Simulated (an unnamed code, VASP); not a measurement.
Two plane-wave programs on Al2O3

File POSCAR:

```
Al2O3
1.0
   -4.7591429030      0.0000000000      0.0000000000
   -2.3795714515     -4.1215386542      0.0000000000
   -2.9742263572     -1.7171703880      8.6632716240
Al O
8 12
Direct
    0.0445264546      0.0445264546      0.3543248549
    0.5028764546      0.5028764546      0.8543248549
    0.1719119754      0.1719119754      0.0485751451
    0.6302619754      0.6302619754      0.5485751451
    0.4010869754      0.4010869754      0.2985751451
    0.8594369754      0.8594369754      0.7985751451
    0.2737014546      0.2737014546      0.6043248549
    0.8153514546      0.8153514546      0.1043248549
    0.2601837166      0.5665692150      0.7014500000
    0.8018337166      0.1082192150      0.2014500000
    0.8729547134      0.2601837166      0.7014500000
    0.4146047134      0.8018337166      0.2014500000
    0.5665692150      0.8729547134      0.7014500000
    0.1082192150      0.4146047134      0.2014500000
    0.1021297134      0.7957442150      0.9514500000
    0.6437797134      0.3373942150      0.4514500000
    0.4893587166      0.1021297134      0.9514500000
    0.0310087166      0.6437797134      0.4514500000
    0.7957442150      0.4893587166      0.9514500000
    0.3373942150      0.0310087166      0.4514500000
```

File INCAR.step1:

```
  ALGO = Normal
  EDIFF = 1E-5
  ENCUT = 660
  GGA = PE
  GGA_COMPAT = False
  ISMEAR = 0
  LASPH = True
  LCHARG = False
  LREAL = False
  LWAVE = True
  NBANDS = 64
  NELM = 120
  PREC = Accurate
  SIGMA = 0.05
```

File INCAR.step2:

```
  ALGO = Normal
  EDIFF = 1E-6
  ENCUT = 660
  GGA_COMPAT = False
  ISIF = 2
  ISMEAR = 0
  ISTART = 1
  LASPH = True
  LCHARG = False
  LMIXTAU = True
  LREAL = False
  LWAVE = False
  METAGGA = R2SCAN
  NBANDS = 64
  NELM = 120
  PREC = Accurate
  SIGMA = 0.05
```

File KPOINTS:

```
k-points
0
Gamma
  6 6 3
```

Input for the unnamed code:

```yaml
crystal:
  lattice:
    - [-4.759142903, 0.0, 0.0]
    - [-2.3795714515, -4.1215386542, 0.0]
    - [-2.9742263572, -1.717170388, 8.663271624]
  atoms:
    - { symbol: Al, position: [0.0445264546, 0.0445264546, 0.3543248549] }
    - { symbol: Al, position: [0.5028764546, 0.5028764546, 0.8543248549] }
    - { symbol: Al, position: [0.1719119754, 0.1719119754, 0.0485751451] }
    - { symbol: Al, position: [0.6302619754, 0.6302619754, 0.5485751451] }
    - { symbol: Al, position: [0.4010869754, 0.4010869754, 0.2985751451] }
    - { symbol: Al, position: [0.8594369754, 0.8594369754, 0.7985751451] }
    - { symbol: Al, position: [0.2737014546, 0.2737014546, 0.6043248549] }
    - { symbol: Al, position: [0.8153514546, 0.8153514546, 0.1043248549] }
    - { symbol: O, position: [0.2601837166, 0.566569215, 0.70145] }
    - { symbol: O, position: [0.8018337166, 0.108219215, 0.20145] }
    - { symbol: O, position: [0.8729547134, 0.2601837166, 0.70145] }
    - { symbol: O, position: [0.4146047134, 0.8018337166, 0.20145] }
    - { symbol: O, position: [0.566569215, 0.8729547134, 0.70145] }
    - { symbol: O, position: [0.108219215, 0.4146047134, 0.20145] }
    - { symbol: O, position: [0.1021297134, 0.795744215, 0.95145] }
    - { symbol: O, position: [0.6437797134, 0.337394215, 0.45145] }
    - { symbol: O, position: [0.4893587166, 0.1021297134, 0.95145] }
    - { symbol: O, position: [0.0310087166, 0.6437797134, 0.45145] }
    - { symbol: O, position: [0.795744215, 0.4893587166, 0.95145] }
    - { symbol: O, position: [0.337394215, 0.0310087166, 0.45145] }
basis:
  ecutwfc: 500
kpoints:
  mp_grid: { grid: [6, 6, 3] }
hamiltonian:
  xc: r2scan
scf:
  occupations: { method: gaussian, width: 0.05 }
output:
  forces: true
  stress: true
  eigenvalues: true
```

Alike in both runs: task single point; functional r2SCAN; k mesh 6 × 6 × 3; occupations gaussian, width 0.05 eV; no spin polarisation.

```csv
,VASP,unnamed code
version,VASP 6.6.1,unnamed code
potentials or method,"VASP PAW PBE potentials, release 64 (Al, O), cutoff 660 eV","scalar-relativistic, plane waves, PAW"
valence electrons in the cell,96,96
```

|  | VASP | unnamed code | unnamed code less VASP |
| --- | --- | --- | --- |
| gap on the k mesh at the Fermi level (eV) | 6.28 | 6.27 | -0.012 |
| least direct gap on the mesh (eV) | 6.28 | 6.27 | -0.012 |
| pressure (GPa) | 9.6 | 10.4 | +0.74 |
| traceless stress, the component that is largest in VASP (GPa) | 17.57 | 17.36 | -0.213 |
| rms of the force components (eV/Å) | 3.407 | 3.371 | -0.0356 |

VASP's potentials were made for PBE, not for r2SCAN. Atom by atom the forces differ by 0.040 eV/Å (rms over components).

How long it took:

|  | unnamed code | VASP |
| --- | --- | --- |
| wall time | 24 s | not given |
| run on | 2 threads | 1 core |
| processor | Intel Xeon 6975P-C (Granite Rapids) | Intel Xeon 8259CL |
| launch command | `dft run input.yaml --threads 2 --pin off --max-ram 5120MiB --backend cpu --events-out ev --progress --plain --runs-dir out` | `mpirun -np 1 vasp_std > vasp.out` |

Each time is that of a single run on a host shared with other jobs, which can slow it. A time includes anything else that the run computed. The unnamed code was a development build. These times show the scale of the cost.
